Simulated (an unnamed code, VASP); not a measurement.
Rh in VASP and in the unnamed code

```
Rh
1.0
     0.00000    1.94909    1.85401
     1.94909    0.00000    1.85401
     1.94909    1.94909    0.00000
Rh
1
Direct
  0.00000 0.00000 0.00000
```

Change from the starting cell: strain +0.025 along x and y, -0.025 along z, atoms carried along.

Alike in both runs: task single point; functional PBEsol; k mesh 22 × 22 × 22; occupations gaussian, width 0.15 eV; no spin polarisation.

|  | VASP | unnamed code |
| --- | --- | --- |
| version | VASP 6.6.1 | unnamed code |
| potentials or method | VASP PAW PBE potentials, release 64 (Rh_pv) | scalar-relativistic, plane waves, PAW |
| plane-wave cutoff (eV) | 520 | 420 |
| valence electrons in the cell | 15 | 17 |

|  | VASP | unnamed code | unnamed code less VASP |
| --- | --- | --- | --- |
| gap on the k mesh at the Fermi level (eV) | none | none | - |
| pressure (GPa) | -10.9 | -10.8 | +0.13 |
| traceless stress, the component that is largest in VASP (GPa) | 7.27 | 7.29 | +0.021 |

VASP's potentials were made for PBE, not for PBEsol. A gap of «none» marks a metal or a gap that the smearing closes. VASP's potentials hold 15 valence electrons a cell and the unnamed code's 17, so a difference there can come from the potentials and not from the codes.

Run times:

|  | VASP | unnamed code |
| --- | --- | --- |
| wall time | not given | 7.7 s |
| run on | 1 core | 1 thread |
| processor | Intel Xeon Platinum 8375C (Ice Lake) | Intel Xeon Platinum 8488C (Sapphire Rapids) |
| launch command | `mpirun -np 1 vasp_std > vasp.out` | `dft run input.yaml --threads 1 --pin off --max-ram 2560MiB --backend cpu --events-out ev --progress --plain --runs-dir out` |

Each run was timed once on a host shared with other jobs, which can slow it. A time includes anything else that the run computed. The unnamed code was a development build. These times show the scale of the cost.
